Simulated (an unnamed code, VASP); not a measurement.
**BaO in VASP and in the unnamed code**

```xyz
2
Lattice="0.0275 2.7637 2.7637 2.7637 0.0275 2.7637 2.7637 2.7637 0.0275" Properties=species:S:1:pos:R:3 pbc="T T T"
Ba    0.0000    0.0000    0.0000
O     2.7775    2.7775    2.7775
```

Change from the starting cell: equal xy, yz and zx shear strains of +1 %, crystal datasets.

Alike in both runs: task electric field gradients; functional LDA; k mesh 8 × 8 × 8; occupations fermi-dirac, width 0.02 eV; no spin polarisation.

|  | VASP | unnamed code |
| --- | --- | --- |
| version | VASP 6.6.1 | unnamed code |
| potentials or method | VASP PAW LDA potentials, release 64 (Ba_sv, O), cutoff 520 eV | all-electron PAW with datasets made for the crystal, scalar-relativistic |

The unnamed code gave:

- gap on the k mesh at the Fermi level (eV): 1.83
- pressure (GPa): -2.9
- traceless stress, the component that is largest in VASP (GPa): -0.37
- size of Vzz on the site where it differs most (V/Å²): 14.8

Question: Which values does VASP return?

Answer: gap on the k mesh at the Fermi level (eV): 1.75; pressure (GPa): -0.9; traceless stress, the component that is largest in VASP (GPa): -0.37; size of Vzz on the site where it differs most (V/Å²): 14.8.

LDA's correlation is that of Perdew and Zunger in VASP and of Perdew and Wang (1992) in the unnamed code. The unnamed code ran all-electron here, and VASP with PAW potentials.

Neither program's run includes spin-orbit coupling.

Cost of the runs:

|  | VASP | unnamed code |
| --- | --- | --- |
| wall time | not given | 6.6 s |
| run on | 1 core | 1 thread |
| processor | Intel Xeon Platinum 8488C (Sapphire Rapids) | Intel Xeon 6975P-C (Granite Rapids) |
| launch command | `mpirun -np 1 vasp_std > vasp.out` | `dft run input.yaml --threads 1 --pin off --max-ram 3072MiB --backend cpu --events-out ev --progress --plain --runs-dir out` |

Each time is that of a single run on a host shared with other jobs, which can slow it. A run may also have computed things that aren't shown. The unnamed code was a development build.
